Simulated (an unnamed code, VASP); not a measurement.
AlN in VASP and in the unnamed code

```
Al N
1.0
     0.00000    1.97800    1.93844
     1.97800    0.00000    1.93844
     1.97800    1.97800    0.00000
Al N
1 1
Direct
  0.00000 0.00000 0.00000
  0.50000 0.50000 0.50000
```

Change from the starting cell: zz strain of -2 %, crystal datasets.

Alike in both runs: task electric field gradients; functional LDA; k mesh 12 × 12 × 12; occupations fermi-dirac, width 0.01 eV; no spin polarisation.

|  | VASP | unnamed code |
| --- | --- | --- |
| version | VASP 6.6.1 | unnamed code |
| potentials or method | VASP PAW LDA potentials, release 64 (Al, N), cutoff 520 eV | all-electron PAW with datasets made for the crystal, scalar-relativistic |

The unnamed code gave:

```
gap on the k mesh at the Fermi level (eV)                     : 4.86
pressure (GPa)                                                : 19.5
traceless stress, the component that is largest in VASP (GPa) : 6.06
size of Vzz on the site where it differs most (V/Å²)          : 8.4
```

**Question.** Which values does VASP return?

**Answer.** gap on the k mesh at the Fermi level (eV): 4.84; pressure (GPa): 20.4; traceless stress, the component that is largest in VASP (GPa): 6.18; size of Vzz on the site where it differs most (V/Å²): 8.9.

LDA's correlation is that of Perdew and Zunger in VASP and of Perdew and Wang (1992) in the unnamed code. The unnamed code ran all-electron here, and VASP with PAW potentials.

Cost of the runs:

- unnamed code: 6.4 s of wall time on 1 thread of an Arm Neoverse V2, started by `dft run input.yaml --threads 1 --pin off --max-ram 3072MiB --backend cpu --events-out ev --progress --plain --runs-dir out`.

Each run was timed once on a shared host, so it is rough. A time includes anything else that the run computed. The unnamed code was a development build. These times show the scale of the cost.
